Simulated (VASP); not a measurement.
# In5GaAs6 (P3m1) in VASP: single point with PBE

Aim: the single point of In5GaAs6 with PBE.

Program: VASP 6.6.1. These are calculated values, not measurements. Logs are shortened: lines on timing, memory, paths and dates and some standing lists are left out, and cuts for length are marked.

### 1 The cell of the first run

Symmetry: P3m1, No. 156, trigonal system. The conventional cell has a = 4.325 Å, b = 4.325 Å, c = 21.213 Å, α = 90.00°, β = 90.00°, γ = 120.00°. Within 3.5 Å of In (site symmetry 3m) lie 4 As at 2.66 to 2.67 Å. Within 3.5 Å of In (site symmetry 3m) lie 4 As at 2.66 to 2.67 Å. Within 3.5 Å of In (site symmetry 3m) lie 4 As at 2.66 to 2.67 Å. In (site symmetry 3m) has 4 As at 2.66 to 2.68 Å within 3.5 Å. Within 3.5 Å of In (site symmetry 3m) lie 4 As at 2.66 to 2.67 Å. Within 3.3 Å of Ga (site symmetry 3m) lie 4 As at 2.49 to 2.60 Å. Within 3.5 Å of As (site symmetry 3m) lie 4 In at 2.66 to 2.67 Å. Within 3.5 Å of As (site symmetry 3m) lie 4 In at 2.66 to 2.67 Å.

### 2 Single point, PBE

The input, INCAR:

```
ALGO     = Normal         # electronic algorithm
EDIFF    = 1E-6           # SCF threshold, eV
ENCUT    = 500            # plane-wave cutoff, eV
GGA      = PE             # functional
GGA_COMPAT= F            
ISIF     = 2              # what is computed and relaxed
ISMEAR   = 0              # smearing method
LASPH    = T              # aspherical terms in the spheres
LCHARG   = F              # write CHGCAR
LREAL    = F              # projectors in reciprocal space
LWAVE    = F              # write WAVECAR
NBANDS   = 66             # bands
NELM     = 120            # most SCF steps
PREC     = Accurate       # precision mode
SIGMA    = 0.1            # smearing width, eV
```

The input, KPOINTS:

```
k-points
0
Gamma
  6 6 1
```

The input, POSCAR:

```
In5GaAs6
1.0
    4.3245454000      0.0000000000      0.0000000000
   -2.1622727000      3.7451661000      0.0000000000
    0.0000000000      0.0000000000     21.2129578000
In Ga As
5 1 6
Direct
    0.0000000000      0.0000000000      0.0000990000
    0.3333333000      0.6666667000      0.8306260000
    0.6666667000      0.3333333000      0.6611700000
    0.3333333000      0.6666667000      0.3390860000
    0.6666667000      0.3333333000      0.1695590000
    0.0000000000      0.0000000000      0.5004590000
    0.3333333000      0.6666667000      0.9566420000
    0.6666667000      0.3333333000      0.7871990000
    0.0000000000      0.0000000000      0.6179280000
    0.3333333000      0.6666667000      0.4656070000
    0.6666667000      0.3333333000      0.2955240000
    0.0000000000      0.0000000000      0.1261000000
```

Potentials or basis: VASP PAW PBE potentials, release 64 (In_d, Ga_d, As).

Launch:

```
$ cat potpaw_PBE.64/In_d/POTCAR potpaw_PBE.64/Ga_d/POTCAR potpaw_PBE.64/As/POTCAR > POTCAR
$ mpirun -np 1 vasp_std > vasp.out
```

OUTCAR:

```text
EDIFF = 1E-6
   ENCUT = 500
   GGA = PE
   ISIF = 2
   ISMEAR = 0
   LASPH = T
   LREAL = F
   NELM = 120
   PREC = Accurate

 ion  position               nearest neighbor table
   1  0.000  0.000  0.000-   7 2.66   7 2.66   7 2.66  12 2.67
   2  0.333  0.667  0.831-   8 2.66   8 2.66   8 2.66   7 2.67
   3  0.667  0.333  0.661-   9 2.66   9 2.66   9 2.66   8 2.67
   4  0.333  0.667  0.339-  11 2.66  11 2.66  11 2.66  10 2.68
   5  0.667  0.333  0.170-  12 2.66  12 2.66  12 2.66  11 2.67
   6  0.000  0.000  0.500-   9 2.49  10 2.60  10 2.60  10 2.60
   7  0.333  0.667  0.957-   1 2.66   1 2.66   1 2.66   2 2.67
   8  0.667  0.333  0.787-   2 2.66   2 2.66   2 2.66   3 2.67
   9  0.000  0.000  0.618-   6 2.49   3 2.66   3 2.66   3 2.66
  10  0.333  0.667  0.466-   6 2.60   6 2.60   6 2.60   4 2.68
  11  0.667  0.333  0.296-   4 2.66   4 2.66   4 2.66   5 2.67
  12  0.000  0.000  0.126-   5 2.66   5 2.66   5 2.66   1 2.67

  LATTYP: Found a hexagonal cell.
 ALAT       =     4.3245454000
 C/A-ratio  =     4.9052457167

  Lattice vectors:

 A1 = (   4.3245454000,   0.0000000000,   0.0000000000)
 A2 = (  -2.1622727000,   3.7451661000,   0.0000000000)
 A3 = (   0.0000000000,   0.0000000000,  21.2129578000)

Analysis of symmetry for initial positions (statically):
=====================================================================
 Subroutine PRICEL returns:
 Original cell was already a primitive cell.

 Routine SETGRP: Setting up the symmetry group for a
 hexagonal supercell.

 Subroutine GETGRP returns: Found  6 space group operations
 (whereof  6 operations were pure point group operations)
 out of a pool of 24 trial point group operations.

The static configuration has the point symmetry C_3v.

Analysis of symmetry for dynamics (positions and initial velocities):
=====================================================================
 Subroutine PRICEL returns:
 Original cell was already a primitive cell.

 Routine SETGRP: Setting up the symmetry group for a
 hexagonal supercell.

 Subroutine GETGRP returns: Found  6 space group operations
 (whereof  6 operations were pure point group operations)
 out of a pool of 24 trial point group operations.

The dynamic configuration has the point symmetry C_3v.

 Subroutine INISYM returns: Found  6 space group operations
 (whereof  6 operations are pure point group operations),
 and found     1 'primitive' translations

----------------------------------------------------------------------------------------

                                     Primitive cell

  volume of cell :     343.5681

  direct lattice vectors                    reciprocal lattice vectors
     4.324545400  0.000000000  0.000000000     0.231238178  0.133505427  0.000000000
    -2.162272700  3.745166100  0.000000000     0.000000000  0.267010854  0.000000000
     0.000000000  0.000000000 21.212957800     0.000000000  0.000000000  0.047140998

  length of vectors
     4.324545400  4.324545334 21.212957800     0.267010850  0.267010854  0.047140998

  position of ions in fractional coordinates (direct lattice)
     0.000000000  0.000000000  0.000099000
     0.333333300  0.666666700  0.830626000
     0.666666700  0.333333300  0.661170000
     0.333333300  0.666666700  0.339086000
     0.666666700  0.333333300  0.169559000
     0.000000000  0.000000000  0.500459000
     0.333333300  0.666666700  0.956642000
     0.666666700  0.333333300  0.787199000
     0.000000000  0.000000000  0.617928000
     0.333333300  0.666666700  0.465607000
     0.666666700  0.333333300  0.295524000
     0.000000000  0.000000000  0.126100000

  ion indices of the primitive-cell ions
   primitive index   ion index
                 1           1
                 2           2
                 3           3
                 4           4
                 5           5
                 6           6
                 7           7
                 8           8
                 9           9
                10          10
                11          11
                12          12

----------------------------------------------------------------------------------------

 KPOINTS: k-points

Automatic generation of k-mesh.
 Grid dimensions read from file:
 generate k-points for:    6    6    1

 Generating k-lattice:

  Cartesian coordinates                     Fractional coordinates (reciprocal lattice)
     0.038539696  0.022250905  0.000000000     0.166666667 -0.000000000  0.000000000
     0.000000000  0.044501809  0.000000000     0.000000000  0.166666667  0.000000000
     0.000000000  0.000000000  0.047140998     0.000000000  0.000000000  1.000000000

  Length of vectors
     0.044501808  0.044501809  0.047140998

  Shift w.r.t. Gamma in fractional coordinates (k-lattice)
     0.000000000  0.000000000  0.000000000

 Subroutine IBZKPT returns following result:
 ===========================================

 Found      7 irreducible k-points:

 Following reciprocal coordinates:
            Coordinates               Weight
  0.000000  0.000000  0.000000      1.000000
  0.166667  0.000000  0.000000      6.000000
  0.333333  0.000000  0.000000      6.000000
  0.500000  0.000000  0.000000      3.000000
  0.166667  0.166667  0.000000      6.000000
  0.333333  0.166667  0.000000     12.000000
  0.333333  0.333333  0.000000      2.000000
   k-points           NKPTS =      7   k-points in BZ     NKDIM =      7   number of bands    NBANDS=     66
   number of dos      NEDOS =    301   number of ions     NIONS =     12
   total plane-waves  NPLWV = 163840
   dimension x,y,z NGX =    32 NGY =   32 NGZ =  160
   dimension x,y,z NGXF=    64 NGYF=   64 NGZF=  320
   ions per type =               5   1   6
   NGX,Y,Z   is equivalent  to a cutoff of  12.30, 12.30, 12.54 a.u.
   NGXF,Y,Z  is equivalent  to a cutoff of  24.60, 24.60, 25.08 a.u.
 SYSTEM =  unknown system
   PREC   = accura    normal or accurate (medium, high low for compatibility)
   ISTART =      0    job   : 0-new  1-cont  2-samecut
   ICHARG =      2    charge: 1-file 2-atom 10-const
   ISPIN  =      1    spin polarized calculation?
   LNONCOLLINEAR =      F non collinear calculations
   LSORBIT =      F    spin-orbit coupling
   LASPH  =      T    aspherical Exc in radial PAW
   ENCUT  =  500.0 eV  36.75 Ry    6.06 a.u.   7.88  7.88 38.68*2*pi/ulx,y,z
   NELM   =    120;   NELMIN=  2; NELMDL= -5     # of ELM steps
   EDIFF  = 0.1E-05   stopping-criterion for ELM
   LREAL  =      F    real-space projection
   EDIFFG = 0.1E-04   stopping-criterion for IOM
   NSW    =      0    number of steps for IOM
   IBRION =     -1    ionic relax: 0-MD 1-quasi-New 2-CG
   NFREE  =      0    steps in history (QN), initial steepest desc. (CG)
   ISIF   =      2    stress and relaxation
   ISYM   =      2    0-nonsym 1-usesym 2-fastsym
   POTIM  = 0.5000    time-step for ionic-motion
   TEBEG  =    0.0;   TEEND  =   0.0 temperature during run
   PSTRESS=    0.0 pullay stress
   NELECT =     108.0000    total number of electrons
   NUPDOWN=      -1.0000    fix difference up-down
   EMIN   =  10.00;   EMAX   =-10.00  energy-range for DOS
   EFERMI =   0.00;   METHOD = LEGACY
   ISMEAR =     0;   SIGMA  =   0.10  broadening in eV -4-tet -1-fermi 0-gaus
   EFERMI_NEDOS =   21; number of points for ismear=-14 and -15
   IALGO  =     38    algorithm
   IMIX   =      4    mixing-type and parameters
     AMIX     =   0.40;   BMIX     =  1.00
     AMIX_MAG =   1.60;   BMIX_MAG =  1.00
  volume/ion in A,a.u.               =      28.63       193.21
  Fermi-wavevector in a.u.,A,eV,Ry     =   1.113128  2.103507 16.858356  1.239054
  Thomas-Fermi vector in A             =   2.249710
   LORBIT       =      0    0 simple, 1 ext, 2 COOP (PROOUT), +10 PAW based schemes
   GGA     = PE    functional components
   LHFCALC =     F    Hartree Fock is set to
   AEXX    =    0.0000 exact exchange contribution
   IVDW    =     0    specifies the selected vdW correction
   LEPSILON=     F    determine dielectric tensor
   LRPA    =     F    only Hartree local field effects (RPA)
 non-spin polarized calculation
 Gauss-broadening in eV      SIGMA  =   0.10
  energy-cutoff  :      500.00
  volume of cell :      343.57
 maximum number of plane-waves:      8778
 NGX is ok and might be reduce to    32

 number of electron     107.9999984 magnetization

 Free energy of the ion-electron system (eV)
  ---------------------------------------------------
  ext. energy  EPLUGINS =         0.00000000
  ---------------------------------------------------
  free energy    TOTEN  =       -46.64328791 eV

  energy without entropy =      -46.63940770  energy(sigma->0) =      -46.64134781

 E-fermi :   3.8319     XC(G=0):  -8.8773

 val. band max:        3.8213793988   @ k =   0.0000   0.0000   0.0000
 cond. band min:       4.2364191728   @ k =   0.0000   0.0000   0.0000
 fundamental gap:      0.4150397740
 Fermi energy:         3.8319064117

 k-point     1 :       0.0000    0.0000    0.0000
  band No.  band energies     occupation
      1     -10.9583      2.00000
      2     -10.9114      2.00000
      3     -10.9114      2.00000
      4     -10.8745      2.00000
      5     -10.8745      2.00000
      6     -10.5876      2.00000
[... 58 lines left out ...]
     65       7.9641      0.00000
     66       7.9672      0.00000

 k-point     2 :       0.1667    0.0000    0.0000
  band No.  band energies     occupation
      1     -10.9572      2.00000
      2     -10.9174      2.00000
      3     -10.9079      2.00000
      4     -10.8760      2.00000
      5     -10.8742      2.00000
      6     -10.6004      2.00000
[... 58 lines left out ...]
     65       8.0391      0.00000
     66       8.1762      0.00000

 k-point     3 :       0.3333    0.0000    0.0000
  band No.  band energies     occupation
      1     -10.9561      2.00000
      2     -10.9285      2.00000
      3     -10.9015      2.00000
      4     -10.8788      2.00000
      5     -10.8730      2.00000
      6     -10.6307      2.00000
[... 58 lines left out ...]
     65       8.3956      0.00000
     66       8.4575      0.00000

 k-point     4 :       0.5000    0.0000    0.0000
  band No.  band energies     occupation
      1     -10.9564      2.00000
      2     -10.9334      2.00000
      3     -10.8988      2.00000
      4     -10.8802      2.00000
      5     -10.8719      2.00000
      6     -10.6473      2.00000
[... 58 lines left out ...]
     65       8.0577      0.00000
     66       8.4417      0.00000

 k-point     5 :       0.1667    0.1667    0.0000
  band No.  band energies     occupation
      1     -10.9555      2.00000
      2     -10.9261      2.00000
      3     -10.9034      2.00000
      4     -10.8776      2.00000
      5     -10.8739      2.00000
      6     -10.6190      2.00000
[... 58 lines left out ...]
     65       7.9006      0.00000
     66       7.9983      0.00000

 k-point     6 :       0.3333    0.1667    0.0000
  band No.  band energies     occupation
      1     -10.9534      2.00000
      2     -10.9350      2.00000
      3     -10.8998      2.00000
      4     -10.8789      2.00000
      5     -10.8734      2.00000
      6     -10.6375      2.00000
[... 58 lines left out ...]
     65       7.9838      0.00000
     66       8.2352      0.00000

 k-point     7 :       0.3333    0.3333    0.0000
  band No.  band energies     occupation
      1     -10.9476      2.00000
      2     -10.9419      2.00000
      3     -10.8998      2.00000
      4     -10.8771      2.00000
      5     -10.8754      2.00000
      6     -10.6328      2.00000
[... 58 lines left out ...]
     65       8.7648      0.00000
     66       8.8820      0.00000

------------------------ aborting loop because EDIFF is reached ----------------------------------------

  FORCE on cell =-STRESS in cart. coord.  units (eV):
  Direction    XX          YY          ZZ          XY          YZ          ZX
  --------------------------------------------------------------------------------------
  -------------------------------------------------------------------------------------
  Total        0.3356445      0.3356445      0.0641559      0.0000000      0.0000000      0.0000000
  in kB        1.5652271      1.5652270      0.2991811      0.0000000      0.0000000      0.0000000
  external PRESSURE =       1.1432117 kB  Pullay stress =       0.0000000 kB

 VOLUME and BASIS-vectors are now :
 -----------------------------------------------------------------------------
  energy-cutoff  :      500.00
  volume of cell :      343.57
      direct lattice vectors                 reciprocal lattice vectors
     4.324545400  0.000000000  0.000000000     0.231238178  0.133505427  0.000000000
    -2.162272700  3.745166100  0.000000000     0.000000000  0.267010854  0.000000000
     0.000000000  0.000000000 21.212957800     0.000000000  0.000000000  0.047140998

 POSITION                                       TOTAL-FORCE (eV/Angst)
 -----------------------------------------------------------------------------------
      0.00000      0.00000      0.00210         0.000000     -0.000000      0.010398
     -0.00000      2.49678     17.62003        -0.000000      0.000000      0.000479
      2.16227      1.24839     14.02537         0.000000     -0.000000     -0.003442
     -0.00000      2.49678      7.19302        -0.000000      0.000000      0.029613
      2.16227      1.24839      3.59685        -0.000000      0.000000      0.018875
      0.00000      0.00000     10.61622         0.000000     -0.000000     -0.039912
     -0.00000      2.49678     20.29321        -0.000000      0.000000     -0.005559
      2.16227      1.24839     16.69882         0.000000     -0.000000      0.000282
      0.00000      0.00000     13.10808         0.000000     -0.000000      0.012453
     -0.00000      2.49678      9.87690        -0.000000     -0.000000      0.011846
      2.16227      1.24839      6.26894         0.000000     -0.000000     -0.021839
      0.00000      0.00000      2.67495         0.000000     -0.000000     -0.013195
 -----------------------------------------------------------------------------------
    total drift:                               -0.000004     -0.000003      0.000122

  FREE ENERGIE OF THE ION-ELECTRON SYSTEM (eV)
  ---------------------------------------------------
  free  energy   TOTEN  =       -46.6432879115 eV

  energy  without entropy=      -46.6394076989  energy(sigma->0) =      -46.64134781
```

Run time: 4.9 min. Hardware: 1 thread of Intel Xeon 8481C, shared host; peak memory 0.44 GiB.

What came out:

```yaml
Free_energy: -46.6433 eV
Pressure: 0.1 GPa
Largest_force: 0.040 eV/Å
Band_gap_on_the_k_mesh: zero (filled and empty bands touch)
```

Forces in eV/Å, atoms in the order of the input:
```
In   0.000  0.000  0.010
In   0.000  0.000  0.000
In   0.000  0.000 -0.003
In   0.000  0.000  0.030
In   0.000  0.000  0.019
Ga   0.000  0.000 -0.040
As   0.000  0.000 -0.006
As   0.000  0.000  0.000
As   0.000  0.000  0.012
As   0.000  0.000  0.012
As   0.000  0.000 -0.022
As   0.000  0.000 -0.013
```

Caveat: semilocal functionals underestimate gaps, and a narrow one can read as zero; spin-orbit coupling is left out, which moves the levels of the heavy elements.

The gap in the log of VASP goes by the Fermi energy; the results here count the filled bands.